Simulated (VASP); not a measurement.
Runs of VASP 6.6.1 on In. The structure is that of space group P6_3/mmc (No. 194), or close to it. The cells are those of the table. This isn't the form of In at room conditions, which is tetragonal.

```tsv
task	cell	k mesh	cutoff (eV)	gap on the mesh (eV)	pressure (GPa)
single point	a = 3.273, b = 3.273, c = 10.619 Å, angles 90.0, 90.0, 120.0°, 4 atoms	15 × 15 × 4	520	none	0.1
relaxation of cell and atoms	relaxed from a = 3.331, b = 3.331, c = 10.880 Å, angles 90.0, 90.0, 120.0°, 4 atoms	11 × 11 × 3	600	none	0.0
single point	a = 3.358, b = 3.358, c = 10.895 Å, angles 90.0, 90.0, 120.0°, 4 atoms	12 × 12 × 4	520	none	(a)
single point	a = 3.399, b = 3.399, c = 11.028 Å, angles 90.0, 90.0, 120.0°, 4 atoms	12 × 12 × 4	520	none	-4.2
```

Alike in all rows: level LDA; potentials or basis VASP PAW LDA potentials, release 64 (In_d); no spin polarisation; smearing fermi-dirac 0.1 eV.

Problem. Estimate the missing entries.

Solution. (a) -3.1.

Caveats: spin-orbit coupling is left out, which moves the levels of the heavy elements; the cell stands under tension (at least some runs).

A k mesh can miss the band edges, and the runs leave out spin-orbit coupling on In.

A gap of «none» marks levels without a gap at the run's occupations.

Wall times with 4 atoms in the input: LDA single point (3 runs), 68 to 86 s each; LDA cell relaxation, 2.6 min. They ran on one MPI rank of Intel Xeon 6975P-C (Granite Rapids). Launch command: `mpirun -np 1 vasp_std > vasp.out`. This isn't a like-for-like benchmark. The hosts were shared with other jobs.
